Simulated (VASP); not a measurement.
# InSe (Cm) in VASP: single point with PBEsol

Aim: the single point of InSe with PBEsol.

Program: VASP 6.6.1. These are calculated values, not measurements. Logs are shortened: lines on timing, memory, paths and dates and some standing lists are left out, and cuts for length are marked.

## 1. The cell of the first run

It takes space group Cm (No. 8, monoclinic). Conventional cell: a = 6.928 Å, b = 4.000 Å, c = 8.631 Å, α = 90.00°, β = 105.52°, γ = 90.00°. In (site symmetry m) has 3 Se at 2.64 Å and 1 In at 2.80 Å within 3.5 Å. Within 3.5 Å of In (site symmetry m) lie 3 Se at 2.63 to 2.71 Å and 1 In at 2.80 Å. Within 3.5 Å of Se (site symmetry m) lie 3 In at 2.64 Å. Within 3.5 Å of Se (site symmetry m) lie 3 In at 2.63 to 2.71 Å.

## 2. Single point, PBEsol (atom 4 (Se) moved -0.075 Å towards its neighbour atom 2 (In) at 2.638 Å)

INCAR

```
  ALGO = Normal
  EDIFF = 1E-6
  ENCUT = 520
  GGA = PS
  ISIF = 2
  ISMEAR = 0
  KPAR = 4
  LASPH = True
  LCHARG = False
  LREAL = False
  LWAVE = False
  NBANDS = 27
  NELM = 60
  PREC = Accurate
  SIGMA = 0.03
```

KPOINTS

```
k-points
0
Gamma
  12 12 12
```

POSCAR

```
InSe
1.0
    1.9999996503      1.1547003365      8.3166700000
   -1.9999996503      1.1547003365      8.3166700000
    0.0000000000     -2.3094006730      8.3166700000
In Se
2 2
Direct
    0.0000000000      0.0000000000      0.0000000000
    0.1122000000      0.1122000000      0.1122000000
    0.6155000000      0.6155000000      0.6155000000
    0.8504047279      0.8219779685      0.8219779685
```

Potentials or basis: VASP PAW PBE potentials, release 64 (In_d, Se).

Run with:

```bash
> cat potpaw_PBE.64/In_d/POTCAR potpaw_PBE.64/Se/POTCAR > POTCAR
> mpirun -np 4 vasp_std > vasp.out
```

OUTCAR:

```text
EDIFF = 1E-6
   ENCUT = 520
   GGA = PS
   ISIF = 2
   ISMEAR = 0
   LASPH = True
   LREAL = False
   NELM = 60
   PREC = Accurate

 ion  position               nearest neighbor table
   1  0.000  0.000  0.000-   3 2.64   3 2.64   3 2.64   2 2.80
   2  0.112  0.112  0.112-   4 2.63   4 2.63   4 2.71   1 2.80
   3  0.615  0.615  0.615-   1 2.64   1 2.64   1 2.64
   4  0.850  0.822  0.822-   2 2.63   2 2.63   2 2.71

  LATTYP: Found a trigonal (rhomboedric) cell.
 ALAT       =     8.6313574458
 COS(alpha) =     0.8926179648

  Lattice vectors:

 A1 = (   1.9999996503,   1.1547003365,   8.3166700000)
 A2 = (  -1.9999996503,   1.1547003365,   8.3166700000)
 A3 = (   0.0000000000,  -2.3094006730,   8.3166700000)

Analysis of symmetry for initial positions (statically):
=====================================================================
 Subroutine PRICEL returns:
 Original cell was already a primitive cell.

 Routine SETGRP: Setting up the symmetry group for a
 trigonal (rhombohedral) supercell.

 Subroutine GETGRP returns: Found  2 space group operations
 (whereof  2 operations were pure point group operations)
 out of a pool of 12 trial point group operations.

The static configuration has the point symmetry C_1h.

Analysis of symmetry for dynamics (positions and initial velocities):
=====================================================================
 Subroutine PRICEL returns:
 Original cell was already a primitive cell.

 Routine SETGRP: Setting up the symmetry group for a
 trigonal (rhombohedral) supercell.

 Subroutine GETGRP returns: Found  2 space group operations
 (whereof  2 operations were pure point group operations)
 out of a pool of 12 trial point group operations.

The dynamic configuration has the point symmetry C_1h.

 Subroutine INISYM returns: Found  2 space group operations
 (whereof  2 operations are pure point group operations),
 and found     1 'primitive' translations

----------------------------------------------------------------------------------------

                                     Primitive cell

  volume of cell :     115.2391

  direct lattice vectors                    reciprocal lattice vectors
     1.999999650  1.154700336  8.316670000     0.250000044  0.144337593  0.040080144
    -1.999999650  1.154700336  8.316670000    -0.250000044  0.144337593  0.040080144
     0.000000000 -2.309400673  8.316670000     0.000000000 -0.288675185  0.040080144

  length of vectors
     8.631357446  8.631357446  8.631357446     0.291444301  0.291444301  0.291444301

  position of ions in fractional coordinates (direct lattice)
     0.000000000  0.000000000  0.000000000
     0.112200000  0.112200000  0.112200000
     0.615500000  0.615500000  0.615500000
     0.850404728  0.821977969  0.821977969

  ion indices of the primitive-cell ions
   primitive index   ion index
                 1           1
                 2           2
                 3           3
                 4           4

----------------------------------------------------------------------------------------

 KPOINTS: k-points

Automatic generation of k-mesh.
 Grid dimensions read from file:
 generate k-points for:   12   12   12

 Generating k-lattice:

  Cartesian coordinates                     Fractional coordinates (reciprocal lattice)
     0.020833337  0.012028133  0.003340012     0.083333333  0.000000000  0.000000000
    -0.020833337  0.012028133  0.003340012     0.000000000  0.083333333  0.000000000
     0.000000000 -0.024056265  0.003340012     0.000000000  0.000000000  0.083333333

  Length of vectors
     0.024287025  0.024287025  0.024287025

  Shift w.r.t. Gamma in fractional coordinates (k-lattice)
     0.000000000  0.000000000  0.000000000

 Subroutine IBZKPT returns following result:
 ===========================================

 Found    476 irreducible k-points:

 Following reciprocal coordinates:
            Coordinates               Weight
  0.000000  0.000000  0.000000      1.000000
  0.083333  0.000000  0.000000      2.000000
  0.000000  0.083333  0.000000      4.000000
  0.166667  0.000000  0.000000      2.000000
  0.000000  0.166667  0.000000      4.000000
  0.250000  0.000000  0.000000      2.000000
[... 16 lines left out ...]
  0.000000  0.333333  0.083333      4.000000
 -0.083333 -0.333333 -0.000000      4.000000
 [... further k-points ...]
   k-points           NKPTS =    476   k-points in BZ     NKDIM =    476   number of bands    NBANDS=     27
   number of dos      NEDOS =    301   number of ions     NIONS =      4
   total plane-waves  NPLWV = 262144
   dimension x,y,z NGX =    64 NGY =   64 NGZ =   64
   dimension x,y,z NGXF=   128 NGYF=  128 NGZF=  128
   ions per type =               2   2
   NGX,Y,Z   is equivalent  to a cutoff of  12.33, 12.33, 12.33 a.u.
   NGXF,Y,Z  is equivalent  to a cutoff of  24.65, 24.65, 24.65 a.u.
 SYSTEM =  unknown system
   PREC   = accura    normal or accurate (medium, high low for compatibility)
   ISTART =      0    job   : 0-new  1-cont  2-samecut
   ICHARG =      2    charge: 1-file 2-atom 10-const
   ISPIN  =      1    spin polarized calculation?
   LNONCOLLINEAR =      F non collinear calculations
   LSORBIT =      F    spin-orbit coupling
   LASPH  =      T    aspherical Exc in radial PAW
   ENCUT  =  520.0 eV  38.22 Ry    6.18 a.u.  16.05 16.05 16.05*2*pi/ulx,y,z
   NELM   =     60;   NELMIN=  2; NELMDL= -5     # of ELM steps
   EDIFF  = 0.1E-05   stopping-criterion for ELM
   LREAL  =      F    real-space projection
   EDIFFG = 0.1E-04   stopping-criterion for IOM
   NSW    =      0    number of steps for IOM
   IBRION =     -1    ionic relax: 0-MD 1-quasi-New 2-CG
   NFREE  =      0    steps in history (QN), initial steepest desc. (CG)
   ISIF   =      2    stress and relaxation
   ISYM   =      2    0-nonsym 1-usesym 2-fastsym
   POTIM  = 0.5000    time-step for ionic-motion
   TEBEG  =    0.0;   TEEND  =   0.0 temperature during run
   PSTRESS=    0.0 pullay stress
   NELECT =      38.0000    total number of electrons
   NUPDOWN=      -1.0000    fix difference up-down
   EMIN   =  10.00;   EMAX   =-10.00  energy-range for DOS
   EFERMI =   0.00;   METHOD = LEGACY
   ISMEAR =     0;   SIGMA  =   0.03  broadening in eV -4-tet -1-fermi 0-gaus
   EFERMI_NEDOS =   21; number of points for ismear=-14 and -15
   IALGO  =     38    algorithm
   IMIX   =      4    mixing-type and parameters
     AMIX     =   0.40;   BMIX     =  1.00
     AMIX_MAG =   1.60;   BMIX_MAG =  1.00
  volume/ion in A,a.u.               =      28.81       194.42
  Fermi-wavevector in a.u.,A,eV,Ry     =   1.131018  2.137313 17.404585  1.279201
  Thomas-Fermi vector in A             =   2.267716
   LORBIT       =      0    0 simple, 1 ext, 2 COOP (PROOUT), +10 PAW based schemes
   GGA     = PS    functional components
   LHFCALC =     F    Hartree Fock is set to
   AEXX    =    0.0000 exact exchange contribution
   IVDW    =     0    specifies the selected vdW correction
   LEPSILON=     F    determine dielectric tensor
   LRPA    =     F    only Hartree local field effects (RPA)
 non-spin polarized calculation
 Gauss-broadening in eV      SIGMA  =   0.03
  energy-cutoff  :      520.00
  volume of cell :      115.24
 maximum number of plane-waves:      3142
   NGX = 33   NGY = 33   NGZ = 33

 number of electron      37.9999996 magnetization

 Free energy of the ion-electron system (eV)
  ---------------------------------------------------
  ext. energy  EPLUGINS =         0.00000000
  ---------------------------------------------------
  free energy    TOTEN  =       -15.58058656 eV

  energy without entropy =      -15.58058656  energy(sigma->0) =      -15.58058656

 E-fermi :   4.2928     XC(G=0):  -9.1895

 val. band max:        4.1267232149   @ k =   0.5000   0.5000   0.5000
 cond. band min:       4.4299470367   @ k =   0.5000   0.5000   0.5000
 fundamental gap:      0.3032238217
 Fermi energy:         4.2927809997

 k-point     1 :       0.0000    0.0000    0.0000
  band No.  band energies     occupation
      1     -10.6263      2.00000
      2     -10.4492      2.00000
      3     -10.4470      2.00000
      4     -10.3696      2.00000
      5     -10.3660      2.00000
      6     -10.3362      2.00000
[... 19 lines left out ...]
     26       9.6395      0.00000
     27      11.6308      0.00000

 k-point     2 :       0.0833    0.0000    0.0000
  band No.  band energies     occupation
      1     -10.6272      2.00000
      2     -10.4785      2.00000
      3     -10.4474      2.00000
      4     -10.3868      2.00000
      5     -10.3658      2.00000
      6     -10.3473      2.00000
[... 19 lines left out ...]
     26       9.7995      0.00000
     27      11.6656      0.00000

 k-point     3 :       0.0000    0.0833    0.0000
  band No.  band energies     occupation
      1     -10.6274      2.00000
      2     -10.4812      2.00000
      3     -10.4459      2.00000
      4     -10.3921      2.00000
      5     -10.3625      2.00000
      6     -10.3443      2.00000
[... 19 lines left out ...]
     26       9.7052      0.00000
     27      11.6389      0.00000

 k-point     4 :       0.1667    0.0000    0.0000
  band No.  band energies     occupation
      1     -10.6385      2.00000
      2     -10.5377      2.00000
      3     -10.4517      2.00000
      4     -10.4439      2.00000
      5     -10.3571      2.00000
      6     -10.3547      2.00000
[... 19 lines left out ...]
     26      10.1686      0.00000
     27      10.9610      0.00000
[... 516 lines left out ...]
      4     -10.4433      2.00000
      5     -10.3674      2.00000
      6     -10.3290      2.00000
[... 19 lines left out ...]
     26      10.8388      0.00000
     27      11.2380      0.00000

 k-point    23 :       0.0000    0.3333    0.0833
  band No.  band energies     occupation
      1     -10.7182      2.00000
      2     -10.5797      2.00000
      3     -10.5652      2.00000
      4     -10.4407      2.00000
      5     -10.3649      2.00000
      6     -10.3277      2.00000
[... 19 lines left out ...]
     26      10.8506      0.00000
     27      11.1877      0.00000

 k-point    24 :      -0.0833   -0.3333   -0.0000
  band No.  band energies     occupation
      1     -10.7200      2.00000
      2     -10.5843      2.00000
      3     -10.5668      2.00000
      4     -10.4387      2.00000
      5     -10.3648      2.00000
      6     -10.3276      2.00000
[... 19 lines left out ...]
     26      10.8477      0.00000
     27      11.2812      0.00000

 [... further k-points ...]

------------------------ aborting loop because EDIFF is reached ----------------------------------------

  FORCE on cell =-STRESS in cart. coord.  units (eV):
  Direction    XX          YY          ZZ          XY          YZ          ZX
  --------------------------------------------------------------------------------------
  -------------------------------------------------------------------------------------
  Total        0.0125204      0.2500477     -0.3019719     -0.2057046     -0.2040366     -0.3534014
  in kB        0.1740720      3.4764296     -4.1983358     -2.8599255     -2.8367351     -4.9133644
  external PRESSURE =      -0.1826114 kB  Pullay stress =       0.0000000 kB

 VOLUME and BASIS-vectors are now :
 -----------------------------------------------------------------------------
  energy-cutoff  :      520.00
  volume of cell :      115.24
      direct lattice vectors                 reciprocal lattice vectors
     1.999999650  1.154700336  8.316670000     0.250000044  0.144337593  0.040080144
    -1.999999650  1.154700336  8.316670000    -0.250000044  0.144337593  0.040080144
     0.000000000 -2.309400673  8.316670000     0.000000000 -0.288675185  0.040080144

 POSITION                                       TOTAL-FORCE (eV/Angst)
 -----------------------------------------------------------------------------------
      0.00000      0.00000      0.00000         0.012958      0.007481      0.173525
      0.00000      0.00000      2.79939         0.241336      0.139335      0.024251
      0.00000      0.00000     15.35673         0.010193      0.005885     -0.014184
      0.05685      0.03282     20.74477        -0.264487     -0.152702     -0.183592
 -----------------------------------------------------------------------------------
    total drift:                                0.000045      0.000026     -0.000162

  FREE ENERGIE OF THE ION-ELECTRON SYSTEM (eV)
  ---------------------------------------------------
  free  energy   TOTEN  =       -15.5805865647 eV

  energy  without entropy=      -15.5805865647  energy(sigma->0) =      -15.58058656
```

Wall time 33 min (4 MPI ranks of Oxide Virtual Turin-like, shared host); peak memory 1.5 GiB.

Results:

| Property | Result |
| --- | --- |
| Free energy | -15.5806 eV |
| Pressure | 0.0 GPa |
| Largest force | 0.356 eV/Å |
| Band gap on the k mesh | 0.30 eV |

Forces on the atoms (eV/Å):
```
In   0.013  0.007  0.174
In   0.241  0.139  0.024
Se   0.010  0.006 -0.014
Se  -0.264 -0.153 -0.184
```

Levels at points of the mesh, in eV from the valence-band top:
```tsv
k point	band 16	band 17	band 18	band 19	band 20	band 21	band 22	band 23
(0.00, 0.00, 0.00)	-1.35	-1.34	-1.22	-1.07	1.77	2.00	4.29	4.37
(0.50, 0.00, 0.00)	-2.55	-2.40	-2.20	-1.61	1.03	1.89	3.47	3.89
(0.00, 0.50, 0.00)	-2.47	-2.39	-2.14	-1.73	1.06	1.92	3.57	3.95
(0.50, 0.50, 0.00)	-2.74	-2.53	-1.97	-1.55	1.01	1.97	3.17	3.45
(0.00, 0.50, 0.50)	-2.69	-2.55	-2.01	-1.54	0.97	1.91	3.23	3.36
(0.50, 0.50, 0.50)	-1.39	-1.15	-1.02	0.00	0.30	2.12	4.17	4.30
```

Caveat: the cell differs from its parent crystal (atom 4 (Se) moved -0.075 Å towards its neighbour atom 2 (In) at 2.638 Å); the PAW data sets were made with another functional, which shifts forces and pressure a little; spin-orbit coupling is left out, which moves the levels of the heavy elements. A k mesh can miss the band edges.
